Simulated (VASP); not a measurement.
**TaN: relaxation of volume and atoms at fixed shape with PBE+D4**

TaN:

```
CELL_PARAMETERS angstrom
0.00000 2.17900 2.17900
2.17900 0.00000 2.17900
2.17900 2.17900 0.00000
ATOMIC_POSITIONS crystal
Ta 0.50000 0.50000 0.50000
N 0.00000 0.00000 0.00000
```

```
Program                : VASP 6.6.1
Task                   : relaxation of volume and atoms at fixed shape
Functional             : PBE
Dispersion             : D4
Potentials or basis    : VASP PAW PBE potentials, release 64 (Ta_pv, N)
Cutoff                 : 600 eV
k mesh                 : 15 × 15 × 15
Occupations            : methfessel-paxton, width 0.1 eV
Spin                   : no spin polarisation
Dipole correction      : no
Further INCAR settings : ALGO = Normal; EDIFF = 1e-07; IBRION = 2; EDIFFG = -0.01; NSW = 80; ISIF = 8
```

- Relaxed volume: 10.63 Å³/atom
- Relaxed cell: a = 3.109 Å, b = 3.109 Å, c = 3.109 Å, α = 60.00°, β = 60.00°, γ = 60.00°
- Space group after relaxing (to 0.1 Å): Fm-3m (No. 225)
- Energy gained by relaxing: 8.3 meV/atom
- Ionic steps: 4
- Pressure after relaxing: 0.0 GPa
- Band gap on the k mesh: zero (bands 8 and 9 overlap by 3.92 eV)
- Dispersion energy per atom: -0.319 eV

Step by step:
```tsv
step	energy change (eV)	largest force (eV/Å)	pressure (GPa)	volume (Å³)
1	0.0000	0.0000	9.72	20.69
2	0.0682	0.0000	-18.64	22.63
3	-0.0166	0.0000	-0.20	21.27
4	-0.0166	0.0000	-0.01	21.25
```

Final structure:
```xyz
2
Lattice="0.0000 2.1986 2.1986 2.1986 0.0000 2.1986 2.1986 2.1986 0.0000" Properties=species:S:1:pos:R:3 pbc="T T T"
Ta    2.1986    2.1986    2.1986
N     0.0000    0.0000    0.0000
```

Levels at points of the mesh, in eV from the Fermi level:
```tsv
k point	band 4	band 5	band 6	band 7	band 8	band 9	band 10	band 11	band 12
(0.00, 0.00, 0.00)	-18.86	-3.82	-3.82	-3.82	-2.10	-2.10	-2.10	0.07	0.07
```

Wall time 120 s on 1 thread of Intel Xeon 8481C, on a shared host, peak memory 0.2 GiB.

Caveat: the highest band is partly filled, so the run has too few bands; spin-orbit coupling is left out, which moves the levels of the heavy elements. Zero-point motion and thermal expansion aren't in these numbers.
